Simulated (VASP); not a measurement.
Runs of VASP 6.6.1 on V. The structure is that of space group Pm-3m (No. 221), or close to it. The cells are those of the table. This isn't the form of V at room conditions, which is bcc.

```csv
level,cell,k mesh,cutoff (eV),grid for exact exchange (PRECFOCK),share of exact exchange,screening parameter,gap on the mesh (eV),pressure (GPa)
HSE06,"a = 2.447 Å, 1 atom",7 × 7 × 7,400,Normal,0.25,0.2079 1/Å,none,(a)
PBE,"a = 2.447 Å, 1 atom",21 × 21 × 21,500,-,-,-,none,(b)
PBE,"a = 2.414 Å, 1 atom",21 × 21 × 21,500,-,-,-,none,6.9
PBE,"a = 2.447 Å, 1 atom",7 × 7 × 7,500,-,-,-,none,0.0
PBE,"a = 2.511 Å, 1 atom",21 × 21 × 21,500,-,-,-,none,-8.6
```

Alike in all rows: task single point; potentials or basis VASP PAW PBE potentials, release 64 (V_sv); no spin polarisation; smearing fermi-dirac 0.1 eV.

Estimate the missing entries.

(a) -6.4; (b) 0.7.

Caveats: some runs use coarse meshes; the PAW data sets were made with another functional, which shifts forces and pressure a little (at least some runs); the cell stands under pressure (at least some runs); the cell stands under tension (at least some runs).

A gap of «none» marks levels without a gap at the run's occupations.

Wall times: PBE single point (4 runs), 2.7 to 57 s each; HSE06 single point, 5.6 min. They ran on one MPI rank of Intel Xeon (Emerald Rapids) or Intel Xeon 8481C. Launch command: `mpirun -np 1 vasp_std > vasp.out`. Each time covers all that its run computed. The hosts were shared, so the times are rough.
